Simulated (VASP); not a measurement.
# Hf (Im-3m) in VASP: notebook

Hf is run at these levels: PBEsol; tasks: single point.

Program: VASP 6.6.1. These are calculated values, not measurements. Logs are shortened: lines on timing, memory, paths and dates and some standing lists are left out, and cuts for length are marked.

## (1) The cell of the first run

Symmetry: Im-3m, No. 229, cubic system. The conventional cell has a = 3.399 Å, b = 3.399 Å, c = 3.399 Å, α = 90.00°, β = 90.00°, γ = 90.00°. Hf (site symmetry m-3m) has 14 Hf at 2.94 to 3.40 Å within 3.9 Å.

This isn't the form of Hf at room conditions, which is hcp.

## (2) Single point, PBEsol

The input, INCAR:

```
SYSTEM = Hf
ALGO = Normal
EDIFF = 1E-6
ENCUT = 500
GGA = PS
GGA_COMPAT = .False.
ISIF = 2
ISMEAR = 0
LASPH = .True.
LCHARG = .False.
LREAL = .False.
LWAVE = .False.
NBANDS = 11
NELM = 120
PREC = Accurate
SIGMA = 0.05
```

The input, KPOINTS:

```
k-points
0
Gamma
  10 10 10
  0 0 0
```

The input, POSCAR:

```
Hf
1.0
    1.6995163697      1.6995163697      1.6995163697
   -1.6995163697      1.6995163697      1.6995163697
   -1.6995163697     -1.6995163697      1.6995163697
Hf
1
Direct
    0.0000000000      0.0000000000      0.0000000000
```

Potentials or basis: VASP PAW PBE potentials, release 64 (Hf_pv).

Command:

```
$ cat potpaw_PBE.64/Hf_pv/POTCAR > POTCAR
$ mpirun -np 1 vasp_std > vasp.out
```

OUTCAR:

```text
SYSTEM = Hf
   EDIFF = 1E-6
   ENCUT = 500
   GGA = PS
   ISIF = 2
   ISMEAR = 0
   LASPH = .True.
   LREAL = .False.
   NELM = 120
   PREC = Accurate

 ion  position               nearest neighbor table
   1  0.000  0.000  0.000-

  LATTYP: Found a body centered cubic cell.
 ALAT       =     3.3990327394

  Lattice vectors:

 A1 = (   1.6995163697,  -1.6995163697,  -1.6995163697)
 A2 = (   1.6995163697,   1.6995163697,   1.6995163697)
 A3 = (  -1.6995163697,  -1.6995163697,   1.6995163697)

Analysis of symmetry for initial positions (statically):
=====================================================================
 Subroutine PRICEL returns:
 Original cell was already a primitive cell.

 Routine SETGRP: Setting up the symmetry group for a
 body centered cubic supercell.

 Subroutine GETGRP returns: Found 48 space group operations
 (whereof 48 operations were pure point group operations)
 out of a pool of 48 trial point group operations.

The static configuration has the point symmetry O_h .

Analysis of symmetry for dynamics (positions and initial velocities):
=====================================================================
 Subroutine PRICEL returns:
 Original cell was already a primitive cell.

 Routine SETGRP: Setting up the symmetry group for a
 body centered cubic supercell.

 Subroutine GETGRP returns: Found 48 space group operations
 (whereof 48 operations were pure point group operations)
 out of a pool of 48 trial point group operations.

The dynamic configuration has the point symmetry O_h .

 Subroutine INISYM returns: Found 48 space group operations
 (whereof 48 operations are pure point group operations),
 and found     1 'primitive' translations

----------------------------------------------------------------------------------------

                                     Primitive cell

  volume of cell :      19.6352

  direct lattice vectors                    reciprocal lattice vectors
     1.699516370  1.699516370  1.699516370     0.294201344  0.000000000  0.294201344
    -1.699516370  1.699516370  1.699516370    -0.294201344  0.294201344  0.000000000
    -1.699516370 -1.699516370  1.699516370     0.000000000 -0.294201344  0.294201344

  length of vectors
     2.943648701  2.943648701  2.943648701     0.416063531  0.416063531  0.416063531

  position of ions in fractional coordinates (direct lattice)
     0.000000000  0.000000000  0.000000000

  ion indices of the primitive-cell ions
[... 75 lines left out ...]
   LREAL  =      F    real-space projection
   EDIFFG = 0.1E-04   stopping-criterion for IOM
   NSW    =      0    number of steps for IOM
   IBRION =     -1    ionic relax: 0-MD 1-quasi-New 2-CG
   NFREE  =      0    steps in history (QN), initial steepest desc. (CG)
   ISIF   =      2    stress and relaxation
   ISYM   =      2    0-nonsym 1-usesym 2-fastsym
   POTIM  = 0.5000    time-step for ionic-motion
   TEBEG  =    0.0;   TEEND  =   0.0 temperature during run
   PSTRESS=    0.0 pullay stress
   NELECT =      10.0000    total number of electrons
   NUPDOWN=      -1.0000    fix difference up-down
   EMIN   =  10.00;   EMAX   =-10.00  energy-range for DOS
   EFERMI =   0.00;   METHOD = LEGACY
   ISMEAR =     0;   SIGMA  =   0.05  broadening in eV -4-tet -1-fermi 0-gaus
   EFERMI_NEDOS =   21; number of points for ismear=-14 and -15
   IALGO  =     38    algorithm
   IMIX   =      4    mixing-type and parameters
     AMIX     =   0.40;   BMIX     =  1.00
     AMIX_MAG =   1.60;   BMIX_MAG =  1.00
  volume/ion in A,a.u.               =      19.64       132.51
  Fermi-wavevector in a.u.,A,eV,Ry     =   1.307363  2.470558 23.255046  1.709198
  Thomas-Fermi vector in A             =   2.438103
   LORBIT       =      0    0 simple, 1 ext, 2 COOP (PROOUT), +10 PAW based schemes
   GGA     = PS    functional components
   LHFCALC =     F    Hartree Fock is set to
   AEXX    =    0.0000 exact exchange contribution
   IVDW    =     0    specifies the selected vdW correction
   LEPSILON=     F    determine dielectric tensor
   LRPA    =     F    only Hartree local field effects (RPA)
 non-spin polarized calculation
 Gauss-broadening in eV      SIGMA  =   0.05
  energy-cutoff  :      500.00
  volume of cell :       19.64
 maximum number of plane-waves:       531
 NGX is ok and might be reduce to    24

 number of electron      10.0000002 magnetization

 Free energy of the ion-electron system (eV)
  ---------------------------------------------------
  ext. energy  EPLUGINS =         0.00000000
  ---------------------------------------------------
  free energy    TOTEN  =       -10.29016485 eV

  energy without entropy =      -10.28768630  energy(sigma->0) =      -10.28892558

 E-fermi :   5.4063     XC(G=0): -12.0004

 val. band max:        5.3855208266   @ k =   0.2000  -0.4000   0.1000
 cond. band min:       5.4432584191   @ k =   0.3000   0.2000   0.1000
 fundamental gap:      0.0577375926
 Fermi energy:         5.4062651039

 k-point     1 :       0.0000    0.0000    0.0000
  band No.  band energies     occupation
      1     -23.9395      2.00000
      2     -23.9395      2.00000
      3     -23.9395      2.00000
      4      -2.1224      2.00000
      5       6.9255      0.00000
      6       6.9255      0.00000
      7       6.9255      0.00000
      8      10.1146      0.00000
      9      10.1146      0.00000
     10      19.0499      0.00000
     11      19.2842      0.00000
[... 309 lines left out ...]
 k-point    24 :       0.5000    0.3000    0.1000
  band No.  band energies     occupation
      1     -24.9712      2.00000
      2     -24.5961      2.00000
      3     -24.1414      2.00000
      4       3.1735      2.00000
      5       4.2097      2.00000
      6       5.5720      0.00000
      7       9.2124      0.00000
      8      10.7146      0.00000
      9      14.5257      0.00000
     10      16.6636      0.00000
     11      19.0689      0.00000

 [... further k-points ...]
[... 5 lines left out ...]
  --------------------------------------------------------------------------------------
  -------------------------------------------------------------------------------------
  Total        1.1870073      1.1870073      1.1870073      0.0000000      0.0000000      0.0000000
  in kB       96.8563079     96.8563079     96.8563079      0.0000000      0.0000000      0.0000000
  external PRESSURE =      96.8563079 kB  Pullay stress =       0.0000000 kB

 VOLUME and BASIS-vectors are now :
 -----------------------------------------------------------------------------
  energy-cutoff  :      500.00
  volume of cell :       19.64
      direct lattice vectors                 reciprocal lattice vectors
     1.699516370  1.699516370  1.699516370     0.294201344  0.000000000  0.294201344
    -1.699516370  1.699516370  1.699516370    -0.294201344  0.294201344  0.000000000
    -1.699516370 -1.699516370  1.699516370     0.000000000 -0.294201344  0.294201344

 POSITION                                       TOTAL-FORCE (eV/Angst)
 -----------------------------------------------------------------------------------
      0.00000      0.00000      0.00000        -0.000000     -0.000000     -0.000000
 -----------------------------------------------------------------------------------
    total drift:                                0.000000     -0.000000      0.000000

  FREE ENERGIE OF THE ION-ELECTRON SYSTEM (eV)
  ---------------------------------------------------
  free  energy   TOTEN  =       -10.2901648511 eV

  energy  without entropy=      -10.2876863048  energy(sigma->0) =      -10.28892558
```

It took 8.4 s on 1 thread of Intel Xeon (Emerald Rapids), shared host; peak memory 0.14 GiB.

What came out:

```
Free energy            : -10.2902 eV
Pressure               : 9.7 GPa
Band gap on the k mesh : zero (bands 5 and 6 overlap by 2.47 eV)
```

Levels at points of the mesh, in eV from the Fermi level:
| k point | band 1 | band 2 | band 3 | band 4 | band 5 | band 6 | band 7 | band 8 | band 9 | band 10 |
| --- | --- | --- | --- | --- | --- | --- | --- | --- | --- | --- |
| (0.00, 0.00, 0.00) | -29.35 | -29.35 | -29.35 | -7.53 | 1.52 | 1.52 | 1.52 | 4.71 | 4.71 | 13.64 |
| (0.50, 0.00, 0.00) | -30.61 | -29.75 | -29.36 | -3.89 | -0.84 | 1.60 | 4.62 | 5.76 | 8.77 | 11.06 |
| (0.50, 0.50, 0.50) | -30.21 | -30.21 | -30.21 | -3.26 | -3.26 | 7.74 | 7.74 | 7.74 | 8.28 | 8.28 |

Caveat: the cell stands under pressure; the PAW data sets were made with another functional, which shifts forces and pressure a little; spin-orbit coupling is left out, which moves the levels of the heavy elements.

## (3) Single point, PBEsol

This run uses another cell than the first one, of 21.28 Å³/atom.

The input, INCAR:

```
SYSTEM = Hf
PREC     = Accurate       ! precision mode
ENCUT    = 500            ! plane-wave cutoff, eV
EDIFF    = 1E-6           ! SCF threshold, eV
ISMEAR   = 0              ! smearing method
SIGMA    = 0.05           ! smearing width, eV
LREAL    = .False.        ! projectors in reciprocal space
LASPH    = .True.         ! aspherical terms in the spheres
NELM     = 120            ! most SCF steps
ALGO     = Normal         ! electronic algorithm
ISIF     = 2              ! what is computed and relaxed
LWAVE    = .False.        ! write WAVECAR
LCHARG   = .False.        ! write CHGCAR
GGA      = PS             ! functional
NBANDS   = 11             ! bands
GGA_COMPAT= .False.
```

The input, KPOINTS:

```
Automatic mesh
0
Gamma
  10 10 10
  0 0 0
```

The input, POSCAR:

```
Hf
1.0
    1.7456243202      1.7456243202      1.7456243202
   -1.7456243202      1.7456243202      1.7456243202
   -1.7456243202     -1.7456243202      1.7456243202
Hf
1
Direct
    0.0000000000      0.0000000000      0.0000000000
```

Potentials or basis: VASP PAW PBE potentials, release 64 (Hf_pv).

Command:

```
$ cat potpaw_PBE.64/Hf_pv/POTCAR > POTCAR
$ mpirun -np 1 vasp_std > vasp.out
```

OUTCAR:

```text
SYSTEM = Hf
   PREC = Accurate
   ENCUT = 500
   EDIFF = 1E-6
   ISMEAR = 0
   LREAL = .False.
   LASPH = .True.
   NELM = 120
   ISIF = 2
   GGA = PS

 ion  position               nearest neighbor table
   1  0.000  0.000  0.000-

  LATTYP: Found a body centered cubic cell.
 ALAT       =     3.4912486404

  Lattice vectors:

 A1 = (   1.7456243202,  -1.7456243202,  -1.7456243202)
 A2 = (   1.7456243202,   1.7456243202,   1.7456243202)
 A3 = (  -1.7456243202,  -1.7456243202,   1.7456243202)

Analysis of symmetry for initial positions (statically):
=====================================================================
 Subroutine PRICEL returns:
 Original cell was already a primitive cell.

 Routine SETGRP: Setting up the symmetry group for a
 body centered cubic supercell.

 Subroutine GETGRP returns: Found 48 space group operations
 (whereof 48 operations were pure point group operations)
 out of a pool of 48 trial point group operations.

The static configuration has the point symmetry O_h .

Analysis of symmetry for dynamics (positions and initial velocities):
=====================================================================
 Subroutine PRICEL returns:
 Original cell was already a primitive cell.

 Routine SETGRP: Setting up the symmetry group for a
 body centered cubic supercell.

 Subroutine GETGRP returns: Found 48 space group operations
 (whereof 48 operations were pure point group operations)
 out of a pool of 48 trial point group operations.

The dynamic configuration has the point symmetry O_h .

 Subroutine INISYM returns: Found 48 space group operations
 (whereof 48 operations are pure point group operations),
 and found     1 'primitive' translations

----------------------------------------------------------------------------------------

                                     Primitive cell

  volume of cell :      21.2771

  direct lattice vectors                    reciprocal lattice vectors
     1.745624320  1.745624320  1.745624320     0.286430473  0.000000000  0.286430473
    -1.745624320  1.745624320  1.745624320    -0.286430473  0.286430473  0.000000000
    -1.745624320 -1.745624320  1.745624320     0.000000000 -0.286430473  0.286430473

  length of vectors
     3.023510014  3.023510014  3.023510014     0.405073860  0.405073860  0.405073860

  position of ions in fractional coordinates (direct lattice)
     0.000000000  0.000000000  0.000000000

  ion indices of the primitive-cell ions
   primitive index   ion index
                 1           1

----------------------------------------------------------------------------------------

 KPOINTS: Automatic mesh

Automatic generation of k-mesh.
 Grid dimensions read from file:
 generate k-points for:   10   10   10

 Generating k-lattice:

  Cartesian coordinates                     Fractional coordinates (reciprocal lattice)
     0.028643047  0.000000000  0.028643047     0.100000000  0.000000000  0.000000000
    -0.028643047  0.028643047  0.000000000     0.000000000  0.100000000  0.000000000
     0.000000000 -0.028643047  0.028643047     0.000000000  0.000000000  0.100000000

  Length of vectors
     0.040507386  0.040507386  0.040507386

  Shift w.r.t. Gamma in fractional coordinates (k-lattice)
     0.000000000  0.000000000  0.000000000

 Subroutine IBZKPT returns following result:
 ===========================================

 Found     47 irreducible k-points:

 Following reciprocal coordinates:
            Coordinates               Weight
  0.000000  0.000000  0.000000      1.000000
  0.100000  0.000000  0.000000     12.000000
  0.200000  0.000000  0.000000     12.000000
  0.300000  0.000000  0.000000     12.000000
  0.400000  0.000000  0.000000     12.000000
  0.500000  0.000000  0.000000      6.000000
[... 16 lines left out ...]
  0.100000  0.300000  0.100000      8.000000
  0.500000  0.300000  0.100000     24.000000
 [... further k-points ...]
   k-points           NKPTS =     47   k-points in BZ     NKDIM =     47   number of bands    NBANDS=     11
   number of dos      NEDOS =    301   number of ions     NIONS =      1
   total plane-waves  NPLWV =  13824
   dimension x,y,z NGX =    24 NGY =   24 NGZ =   24
   dimension x,y,z NGXF=    48 NGYF=   48 NGZF=   48
   ions per type =               1
   NGX,Y,Z   is equivalent  to a cutoff of  13.20, 13.20, 13.20 a.u.
   NGXF,Y,Z  is equivalent  to a cutoff of  26.39, 26.39, 26.39 a.u.
 SYSTEM =  Hf
   PREC   = accura    normal or accurate (medium, high low for compatibility)
   ISTART =      0    job   : 0-new  1-cont  2-samecut
   ICHARG =      2    charge: 1-file 2-atom 10-const
   ISPIN  =      1    spin polarized calculation?
   LNONCOLLINEAR =      F non collinear calculations
   LSORBIT =      F    spin-orbit coupling
   LASPH  =      T    aspherical Exc in radial PAW
   ENCUT  =  500.0 eV  36.75 Ry    6.06 a.u.   5.51  5.51  5.51*2*pi/ulx,y,z
   NELM   =    120;   NELMIN=  2; NELMDL= -5     # of ELM steps
   EDIFF  = 0.1E-05   stopping-criterion for ELM
   LREAL  =      F    real-space projection
   EDIFFG = 0.1E-04   stopping-criterion for IOM
   NSW    =      0    number of steps for IOM
   IBRION =     -1    ionic relax: 0-MD 1-quasi-New 2-CG
   NFREE  =      0    steps in history (QN), initial steepest desc. (CG)
   ISIF   =      2    stress and relaxation
   ISYM   =      2    0-nonsym 1-usesym 2-fastsym
   POTIM  = 0.5000    time-step for ionic-motion
   TEBEG  =    0.0;   TEEND  =   0.0 temperature during run
   PSTRESS=    0.0 pullay stress
   NELECT =      10.0000    total number of electrons
   NUPDOWN=      -1.0000    fix difference up-down
   EMIN   =  10.00;   EMAX   =-10.00  energy-range for DOS
   EFERMI =   0.00;   METHOD = LEGACY
   ISMEAR =     0;   SIGMA  =   0.05  broadening in eV -4-tet -1-fermi 0-gaus
   EFERMI_NEDOS =   21; number of points for ismear=-14 and -15
   IALGO  =     38    algorithm
   IMIX   =      4    mixing-type and parameters
     AMIX     =   0.40;   BMIX     =  1.00
     AMIX_MAG =   1.60;   BMIX_MAG =  1.00
  volume/ion in A,a.u.               =      21.28       143.58
  Fermi-wavevector in a.u.,A,eV,Ry     =   1.272831  2.405302 22.042779  1.620099
  Thomas-Fermi vector in A             =   2.405688
   LORBIT       =      0    0 simple, 1 ext, 2 COOP (PROOUT), +10 PAW based schemes
   GGA     = PS    functional components
   LHFCALC =     F    Hartree Fock is set to
   AEXX    =    0.0000 exact exchange contribution
   IVDW    =     0    specifies the selected vdW correction
   LEPSILON=     F    determine dielectric tensor
   LRPA    =     F    only Hartree local field effects (RPA)
 non-spin polarized calculation
 Gauss-broadening in eV      SIGMA  =   0.05
  energy-cutoff  :      500.00
  volume of cell :       21.28
 maximum number of plane-waves:       563
 NGX is ok and might be reduce to    24

 number of electron      10.0000000 magnetization

 number of electron       9.9999998 magnetization

 Free energy of the ion-electron system (eV)
  ---------------------------------------------------
  ext. energy  EPLUGINS =         0.00000000
  ---------------------------------------------------
  free energy    TOTEN  =       -10.33700511 eV

  energy without entropy =      -10.33476822  energy(sigma->0) =      -10.33588667

 E-fermi :   4.7905     XC(G=0): -11.6217

 val. band max:        4.7721688787   @ k =   0.3000   0.0000   0.0000
 cond. band min:       4.8087963391   @ k =   0.5000   0.2000   0.0000
 fundamental gap:      0.0366274604
 Fermi energy:         4.7905340480

 k-point     1 :       0.0000    0.0000    0.0000
  band No.  band energies     occupation
      1     -24.8271      2.00000
      2     -24.8271      2.00000
      3     -24.8271      2.00000
      4      -2.4479      2.00000
      5       6.3043      0.00000
      6       6.3043      0.00000
      7       6.3043      0.00000
      8       9.2466      0.00000
      9       9.2466      0.00000
     10      18.1907      0.00000
     11      18.3187      0.00000

 k-point     2 :       0.1000    0.0000    0.0000
  band No.  band energies     occupation
      1     -24.9273      2.00000
      2     -24.8579      2.00000
      3     -24.8276      2.00000
      4      -2.0589      2.00000
      5       6.0346      0.00000
      6       6.1801      0.00000
      7       6.6920      0.00000
      8       8.8556      0.00000
      9       9.2437      0.00000
     10      18.1904      0.00000
     11      18.6784      0.00000
[... 295 lines left out ...]
 k-point    24 :       0.5000    0.3000    0.1000
  band No.  band energies     occupation
      1     -25.6233      2.00000
      2     -25.3349      2.00000
      3     -24.9838      2.00000
      4       2.6730      2.00000
      5       3.7819      2.00000
      6       4.9950      0.00000
      7       8.3870      0.00000
      8       9.7027      0.00000
      9      13.1369      0.00000
     10      15.0757      0.00000
     11      18.2037      0.00000

 [... further k-points ...]
[... 5 lines left out ...]
  --------------------------------------------------------------------------------------
  -------------------------------------------------------------------------------------
  Total       -0.0257502     -0.0257502     -0.0257502      0.0000000      0.0000000     -0.0000000
  in kB       -1.9390031     -1.9390031     -1.9390031      0.0000000      0.0000000     -0.0000000
  external PRESSURE =      -1.9390031 kB  Pullay stress =       0.0000000 kB

 VOLUME and BASIS-vectors are now :
 -----------------------------------------------------------------------------
  energy-cutoff  :      500.00
  volume of cell :       21.28
      direct lattice vectors                 reciprocal lattice vectors
     1.745624320  1.745624320  1.745624320     0.286430473  0.000000000  0.286430473
    -1.745624320  1.745624320  1.745624320    -0.286430473  0.286430473  0.000000000
    -1.745624320 -1.745624320  1.745624320     0.000000000 -0.286430473  0.286430473

 POSITION                                       TOTAL-FORCE (eV/Angst)
 -----------------------------------------------------------------------------------
      0.00000      0.00000      0.00000        -0.000000      0.000000     -0.000000
 -----------------------------------------------------------------------------------
    total drift:                                0.000000      0.000000      0.000000

  FREE ENERGIE OF THE ION-ELECTRON SYSTEM (eV)
  ---------------------------------------------------
  free  energy   TOTEN  =       -10.3370051127 eV

  energy  without entropy=      -10.3347682206  energy(sigma->0) =      -10.33588667
```

It took 6.4 s on 1 thread of Intel Xeon 8481C, shared host; peak memory 0.14 GiB.

Results:

```yaml
Free_energy: -10.3370 eV
Pressure: -0.2 GPa
Band_gap_on_the_k_mesh: zero (bands 5 and 6 overlap by 2.35 eV)
```

Caveat: the PAW data sets were made with another functional, which shifts forces and pressure a little; spin-orbit coupling is left out, which moves the levels of the heavy elements.

[end of part 1 of 2]

The gap in the log of VASP goes by the Fermi energy; the results here count the filled bands.